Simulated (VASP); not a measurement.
# TmI4 (P3m1) in VASP: relaxation of cell and atoms with PBE

Aim: the relaxation of cell and atoms of TmI4 with PBE.

Everything below comes from runs of VASP 6.6.1. Logs are shortened: lines on timing, memory, paths and dates and some standing lists are left out, and cuts for length are marked.

**1. The cell of the first run**

Symmetry: P3m1, No. 156, trigonal system. Conventional cell: a = 6.250 Å, b = 6.250 Å, c = 7.425 Å, α = 90.00°, β = 90.00°, γ = 120.00°. Within 4.0 Å of Tm (site symmetry 3m) lie 5 I at 3.02 to 3.73 Å. I (site symmetry m) has 3 I at 2.47 to 2.76 Å and 1 Tm at 3.02 Å within 3.3 Å. Within 3.3 Å of I (site symmetry 3m) lie 3 I at 2.47 Å.

The cell was generated, and may not be a known phase.

**2. Relaxation of cell and atoms, PBE**

INCAR reads:

```
SYSTEM = TmI4
PREC = Accurate
ENCUT = 500
EDIFF = 1E-7
ISMEAR = 0
SIGMA = 0.2
LREAL = .FALSE.
LASPH = .TRUE.
NELM = 200
ALGO = Normal
ISIF = 3
LWAVE = .FALSE.
LCHARG = .FALSE.
GGA = PE
IBRION = 2
NSW = 36
EDIFFG = -0.08
GGA_COMPAT = .FALSE.
NELMIN = 4
LMAXMIX = 6
```

KPOINTS reads:

```
regular mesh
0
G
  3 3 2
  0 0 0
```

POSCAR reads:

```
TmI4
1.0
    6.2503316800      0.0000000000      0.0000000000
   -3.1251658400      5.4129460200      0.0000000000
    0.0000000000      0.0000000000      7.4247731200
Tm I
1 4
Direct
    0.6666666700      0.3333333300      0.5260258700
    0.8525723700      0.1474276300      0.2221640900
    0.8525723700      0.7051447300      0.2221640900
    0.2948552700      0.1474276300      0.2221640900
    0.6666666700      0.3333333300      0.0287965800
```

Potentials or basis: VASP PAW PBE potentials, release 64 (Tm_3, I), 4f in core.

Started as:

```sh
$ cat potpaw_PBE.64/Tm_3/POTCAR potpaw_PBE.64/I/POTCAR > POTCAR
$ mpirun -np 1 vasp_std > vasp.out
```

OUTCAR:

```text
SYSTEM = TmI4
   PREC = Accurate
   ENCUT = 500
   EDIFF = 1E-7
   ISMEAR = 0
   LREAL = .FALSE.
   LASPH = .TRUE.
   NELM = 200
   ISIF = 3
   GGA = PE
   IBRION = 2
   NSW = 36
   EDIFFG = -0.08
   NELMIN = 4

 ion  position               nearest neighbor table
   1  0.667  0.333  0.526-   2 3.02   4 3.02   3 3.02
   2  0.853  0.147  0.222-   5 2.47   4 2.76   3 2.76   1 3.02   4 3.49   3 3.49
   3  0.853  0.705  0.222-   5 2.47   4 2.76   2 2.76   1 3.02   2 3.49   4 3.49
   4  0.295  0.147  0.222-   5 2.47   2 2.76   3 2.76   1 3.02   2 3.49   3 3.49
   5  0.667  0.333  0.029-   2 2.47   4 2.47   3 2.47

  LATTYP: Found a hexagonal cell.
 ALAT       =     6.2503316800
 C/A-ratio  =     1.1879006587

  Lattice vectors:

 A1 = (   6.2503316800,   0.0000000000,   0.0000000000)
 A2 = (  -3.1251658400,   5.4129460200,   0.0000000000)
 A3 = (   0.0000000000,   0.0000000000,   7.4247731200)

Analysis of symmetry for initial positions (statically):
=====================================================================
 Subroutine PRICEL returns:
 Original cell was already a primitive cell.

 Routine SETGRP: Setting up the symmetry group for a
 hexagonal supercell.

 Subroutine GETGRP returns: Found  6 space group operations
 (whereof  6 operations were pure point group operations)
 out of a pool of 24 trial point group operations.

The static configuration has the point symmetry C_3v.

Analysis of symmetry for dynamics (positions and initial velocities):
=====================================================================
 Subroutine PRICEL returns:
 Original cell was already a primitive cell.

 Routine SETGRP: Setting up the symmetry group for a
 hexagonal supercell.

 Subroutine GETGRP returns: Found  6 space group operations
 (whereof  6 operations were pure point group operations)
 out of a pool of 24 trial point group operations.

The dynamic configuration has the point symmetry C_3v.

 Subroutine INISYM returns: Found  6 space group operations
 (whereof  6 operations are pure point group operations),
 and found     1 'primitive' translations

----------------------------------------------------------------------------------------

                                     Primitive cell

  volume of cell :     251.2002

  direct lattice vectors                    reciprocal lattice vectors
     6.250331680  0.000000000  0.000000000     0.159991509  0.092371141  0.000000000
    -3.125165840  5.412946020  0.000000000     0.000000000  0.184742282  0.000000000
     0.000000000  0.000000000  7.424773120     0.000000000  0.000000000  0.134684250

  length of vectors
     6.250331680  6.250331683  7.424773120     0.184742282  0.184742282  0.134684250

  position of ions in fractional coordinates (direct lattice)
     0.666666670  0.333333330  0.526025870
     0.852572370  0.147427630  0.222164090
     0.852572370  0.705144730  0.222164090
     0.294855270  0.147427630  0.222164090
     0.666666670  0.333333330  0.028796580

  ion indices of the primitive-cell ions
   primitive index   ion index
                 1           1
                 2           2
                 3           3
                 4           4
                 5           5

----------------------------------------------------------------------------------------

 KPOINTS: regular mesh

Automatic generation of k-mesh.
 Grid dimensions read from file:
 generate k-points for:    3    3    2

 Generating k-lattice:

  Cartesian coordinates                     Fractional coordinates (reciprocal lattice)
     0.053330503  0.030790380  0.000000000     0.333333333  0.000000000  0.000000000
     0.000000000  0.061580761  0.000000000     0.000000000  0.333333333  0.000000000
     0.000000000  0.000000000  0.067342125     0.000000000  0.000000000  0.500000000

  Length of vectors
     0.061580761  0.061580761  0.067342125

  Shift w.r.t. Gamma in fractional coordinates (k-lattice)
     0.000000000  0.000000000  0.000000000

 Subroutine IBZKPT returns following result:
 ===========================================

 Found      6 irreducible k-points:

 Following reciprocal coordinates:
            Coordinates               Weight
  0.000000  0.000000  0.000000      1.000000
  0.333333  0.000000  0.000000      6.000000
  0.333333  0.333333  0.000000      2.000000
  0.000000  0.000000  0.500000      1.000000
  0.333333  0.000000  0.500000      6.000000
  0.333333  0.333333  0.500000      2.000000
   k-points           NKPTS =      6   k-points in BZ     NKDIM =      6   number of bands    NBANDS=     22
   number of dos      NEDOS =    301   number of ions     NIONS =      5
   total plane-waves  NPLWV = 124416
   dimension x,y,z NGX =    48 NGY =   48 NGZ =   54
   dimension x,y,z NGXF=    96 NGYF=   96 NGZF=  108
   ions per type =               1   4
   NGX,Y,Z   is equivalent  to a cutoff of  12.77, 12.77, 12.09 a.u.
   NGXF,Y,Z  is equivalent  to a cutoff of  25.53, 25.53, 24.18 a.u.
 SYSTEM =  TmI4
   PREC   = accura    normal or accurate (medium, high low for compatibility)
   ISTART =      0    job   : 0-new  1-cont  2-samecut
   ICHARG =      2    charge: 1-file 2-atom 10-const
   ISPIN  =      1    spin polarized calculation?
   LNONCOLLINEAR =      F non collinear calculations
   LSORBIT =      F    spin-orbit coupling
   LASPH  =      T    aspherical Exc in radial PAW
   ENCUT  =  500.0 eV  36.75 Ry    6.06 a.u.  11.40 11.40 13.54*2*pi/ulx,y,z
   NELM   =    200;   NELMIN=  4; NELMDL= -5     # of ELM steps
   EDIFF  = 0.1E-06   stopping-criterion for ELM
   LREAL  =      F    real-space projection
   EDIFFG = -.8E-01   stopping-criterion for IOM
   NSW    =     36    number of steps for IOM
   IBRION =      2    ionic relax: 0-MD 1-quasi-New 2-CG
   NFREE  =      1    steps in history (QN), initial steepest desc. (CG)
   ISIF   =      3    stress and relaxation
   ISYM   =      2    0-nonsym 1-usesym 2-fastsym
   POTIM  = 0.5000    time-step for ionic-motion
   TEBEG  =    0.0;   TEEND  =   0.0 temperature during run
   PSTRESS=    0.0 pullay stress
   NELECT =      37.0000    total number of electrons
   NUPDOWN=      -1.0000    fix difference up-down
   EMIN   =  10.00;   EMAX   =-10.00  energy-range for DOS
   EFERMI =   0.00;   METHOD = LEGACY
   ISMEAR =     0;   SIGMA  =   0.20  broadening in eV -4-tet -1-fermi 0-gaus
   EFERMI_NEDOS =   21; number of points for ismear=-14 and -15
   IALGO  =     38    algorithm
   IMIX   =      4    mixing-type and parameters
     AMIX     =   0.40;   BMIX     =  1.00
     AMIX_MAG =   1.60;   BMIX_MAG =  1.00
  volume/ion in A,a.u.               =      50.24       339.04
  Fermi-wavevector in a.u.,A,eV,Ry     =   0.864574  1.633808 10.170191  0.747488
  Thomas-Fermi vector in A             =   1.982691
   LORBIT       =      0    0 simple, 1 ext, 2 COOP (PROOUT), +10 PAW based schemes
   GGA     = PE    functional components
   LHFCALC =     F    Hartree Fock is set to
   AEXX    =    0.0000 exact exchange contribution
   IVDW    =     0    specifies the selected vdW correction
   LEPSILON=     F    determine dielectric tensor
   LRPA    =     F    only Hartree local field effects (RPA)
 conjugate gradient relaxation of ions
 non-spin polarized calculation
 Gauss-broadening in eV      SIGMA  =   0.20
  energy-cutoff  :      500.00
  volume of cell :      251.20
 maximum number of plane-waves:      6399
 NGX is ok and might be reduce to    48
   NGX = 23   NGY = 23   NGZ = 27

--------------------------------------- Ionic step        1  -------------------------------------------

 number of electron      36.9999996 magnetization

 Free energy of the ion-electron system (eV)
  ---------------------------------------------------
  ext. energy  EPLUGINS =         0.00000000
  ---------------------------------------------------
  free energy    TOTEN  =         0.18663277 eV

  energy without entropy =        0.32371027  energy(sigma->0) =        0.25517152

 E-fermi :   3.2734     XC(G=0):  -6.8865

 val. band max:        3.2468697898   @ k =   0.0000   0.0000   0.5000
 cond. band min:       3.2807530448   @ k =   0.3333   0.0000   0.0000
 fundamental gap:      0.0338832551
 Fermi energy:         3.2734165554

 k-point     1 :       0.0000    0.0000    0.0000
  band No.  band energies     occupation
      1     -24.0985      2.00000
      2     -24.0985      2.00000
      3     -24.0093      2.00000
      4     -15.2116      2.00000
      5     -11.4336      2.00000
      6     -11.1310      2.00000
[... 249 lines left out ...]
  FREE ENERGIE OF THE ION-ELECTRON SYSTEM (eV)
  ---------------------------------------------------
  free  energy   TOTEN  =       -10.5779175693 eV

  energy  without entropy=      -10.4585848730  energy(sigma->0) =      -10.51825122

[... ionic steps 4 to 19 ...]

--------------------------------------- Ionic step       20  -------------------------------------------

 number of electron      37.0000019 magnetization

------------------------ aborting loop because EDIFF is reached ----------------------------------------

  FORCE on cell =-STRESS in cart. coord.  units (eV):
  Direction    XX          YY          ZZ          XY          YZ          ZX
  --------------------------------------------------------------------------------------
  -------------------------------------------------------------------------------------
  Total        0.1177851      0.1177851      0.1634441      0.0000000      0.0000000      0.0000000
  in kB        0.4079258      0.4079258      0.5660570      0.0000000      0.0000000      0.0000000
  external PRESSURE =       0.4606362 kB  Pullay stress =       0.0000000 kB
[... 63 lines left out ...]
  energy  without entropy=      -14.5194177699  energy(sigma->0) =      -14.59342896

--------------------------------------- Ionic step       22  -------------------------------------------

 number of electron      37.0000019 magnetization

 Free energy of the ion-electron system (eV)
  ---------------------------------------------------
  ext. energy  EPLUGINS =         0.00000000
  ---------------------------------------------------
  free energy    TOTEN  =       -14.66945397 eV

  energy without entropy =      -14.52055573  energy(sigma->0) =      -14.59500485

 E-fermi :  -2.9976     XC(G=0):  -4.7277

 val. band max:       -3.0068565649   @ k =   0.3333   0.3333   0.5000
 cond. band min:      -2.9931262992   @ k =   0.0000   0.0000   0.5000
 fundamental gap:      0.0137302657
 Fermi energy:        -2.9975807298

 k-point     1 :       0.0000    0.0000    0.0000
  band No.  band energies     occupation
      1     -27.5672      2.00000
      2     -27.5194      2.00000
      3     -27.5194      2.00000
      4     -14.2055      2.00000
      5     -13.8301      2.00000
      6     -13.7118      2.00000
[... 171 lines left out ...]
  FREE ENERGIE OF THE ION-ELECTRON SYSTEM (eV)
  ---------------------------------------------------
  free  energy   TOTEN  =       -14.6694539685 eV

  energy  without entropy=      -14.5205557293  energy(sigma->0) =      -14.59500485

 reached required accuracy - stopping structural energy minimisation
```

Wall time 11 min (1 thread of Intel Xeon Platinum 8488C (Sapphire Rapids), shared host); peak memory 0.38 GiB.

What came out:

```yaml
Free_energy: -14.6695 eV
Relaxed_volume: 92.88 Å³/atom
Relaxed_cell: a = 8.932 Å, b = 8.932 Å, c = 6.722 Å, α = 90.00°, β = 90.00°, γ = 120.00°
Space_group_after_relaxing_to_0.1_Å: P3m1 (No. 156)
Energy_gained_by_relaxing: 2971.2 meV/atom
Ionic_steps: 22
Pressure_after_relaxing: 0.0 GPa
Largest_force_after_relaxing: 0.035 eV/Å
Band_gap_on_the_k_mesh: zero (an odd number of electrons rules out a gap without spin polarisation)
```

Forces on the atoms (eV/Å):
```
Tm   0.000  0.000 -0.029
I    0.030 -0.017  0.002
I    0.000  0.035  0.002
I   -0.030 -0.017  0.002
I    0.000  0.000  0.022
```

Stress tensor (GPa, compression positive):
```
 0.07  0.00  0.00
 0.00  0.07  0.00
 0.00  0.00 -0.02
```

Step by step:
| step | energy change (eV) | largest force (eV/Å) | pressure (GPa) | volume (Å³) |
| --- | --- | --- | --- | --- |
| 1 | 0.0000 | 14.1910 | 19.38 | 251.20 |
| 2 | -10.5511 | 2.0922 | -2.22 | 538.50 |
| 3 | -10.7646 | 2.8119 | -1.35 | 425.41 |
| 4 | -10.8383 | 2.4173 | -1.86 | 460.57 |
| 5 | -10.8364 | 2.5105 | -1.74 | 450.28 |
| 6 | -13.0730 | 2.3520 | -1.24 | 412.67 |
| 7 | -14.0186 | 2.4935 | 0.92 | 373.20 |
| 8 | -14.4902 | 0.6826 | 0.72 | 388.91 |
| 9 | -14.5931 | 0.9201 | 0.83 | 400.90 |
| 10 | -14.7500 | 0.6593 | -0.25 | 440.35 |
| 11 | -14.7504 | 0.6528 | -0.29 | 442.17 |
| 12 | -14.8027 | 0.3152 | -0.09 | 443.35 |
| 13 | -14.8118 | 0.5493 | 0.05 | 444.04 |
| 14 | -14.8379 | 0.1242 | 0.17 | 447.55 |
| 15 | -14.8393 | 0.1366 | 0.21 | 448.57 |
| 16 | -14.8484 | 0.1731 | -0.07 | 462.77 |
| 17 | -14.8486 | 0.1547 | -0.04 | 461.08 |
| 18 | -14.8519 | 0.0924 | -0.05 | 463.50 |
| 19 | -14.8520 | 0.1321 | -0.05 | 464.12 |
| 20 | -14.8540 | 0.1224 | 0.05 | 462.61 |
| 21 | -14.8541 | 0.1212 | 0.06 | 462.43 |
| 22 | -14.8561 | 0.0349 | 0.04 | 464.42 |

Final structure:
```yaml
crystal:
  lattice:
    - [8.93211, 0.00000, 0.00000]
    - [-4.46606, 7.73544, 0.00000]
    - [0.00000, 0.00000, 6.72158]
  atoms:
    - { symbol: Tm, position: [0.66667, 0.33333, 0.43361] }
    - { symbol: I, position: [0.84207, 0.15793, 0.30961] }
    - { symbol: I, position: [0.84207, 0.68414, 0.30961] }
    - { symbol: I, position: [0.31586, 0.15793, 0.30961] }
    - { symbol: I, position: [0.66667, 0.33333, 0.85889] }
```

Caveat: the k points lie up to 0.47 Å⁻¹ apart in the final cell, too coarse for converged energies and pressures of a metal; the volume moved by over 15 % at a fixed basis, so the end points are rough; spin-orbit coupling is left out, which moves the levels of the heavy elements; this functional lacks dispersion, which binds layers or chains, so the pressure and a relaxed spacing across them are unreliable; the 4f electrons are frozen in the core, so they carry no moment and show no levels; an odd number of electrons without spin polarisation forces a metal; a magnetic or distorted state may lie lower; the run has no spin polarisation; the relaxation stopped at a loose force limit of 0.08 eV/Å, so its end isn't a converged minimum.
